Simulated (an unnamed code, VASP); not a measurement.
## Two plane-wave programs on Hg2Pd

```xyz
6
Lattice="5.8042 0.0000 0.0000 0.0000 5.9810 0.0000 0.0000 0.0000 3.9067" Properties=species:S:1:pos:R:3 pbc="T T T"
Hg    1.3060    4.9343    1.9533
Hg    4.2081    4.0372    0.0000
Hg    4.4983    1.0467    1.9533
Hg    1.5962    1.9438    0.0000
Pd    2.9021    2.9905    1.9533
Pd    0.0000    0.0000    0.0000
```

Alike in both runs: task relaxation of cell and atoms; functional PBE; k mesh 4 × 4 × 4; occupations gaussian, width 0.1 eV; no spin polarisation.

|  | VASP | unnamed code |
| --- | --- | --- |
| version | VASP 6.6.1 | unnamed code |
| potentials or method | VASP PAW PBE potentials, release 64 (Hg, Pd), cutoff 600 eV | scalar-relativistic, plane waves, PAW |
| valence electrons in the cell | 68 | 116 |

|  | VASP | unnamed code | unnamed code less VASP |
| --- | --- | --- | --- |
| gap on the k mesh at the Fermi level, each at its own relaxed structure (eV) | none | none | - |
| relaxed volume (Å³/atom) | 26.70 | 26.38 | -0.328 |
| relaxed length of the cell vector where the two differ most in proportion (Å) | 6.852 | 7.094 | +0.2420 |

A gap of «none» marks a metal or a gap that the smearing closes. VASP's potentials hold 68 valence electrons a cell and the unnamed code's 116, so a difference there can come from the potentials and not from the codes.

The k mesh is coarse, so the values compare programs but aren't converged. Neither program's run includes spin-orbit coupling. Noted on VASP's run: the volume moved by over 15 %.

Time and hardware:

- unnamed code: 241 s of wall time on 1 thread of an Arm Neoverse V1, started by `dft run input.yaml --threads 1 --pin off --max-ram 2560MiB --backend cpu --events-out ev --progress --plain --runs-dir out`.

Each time is that of a single run on a host shared with other jobs, which can slow it. The unnamed code's time covers its whole relaxation, of 13 steps. The unnamed code was a development build.
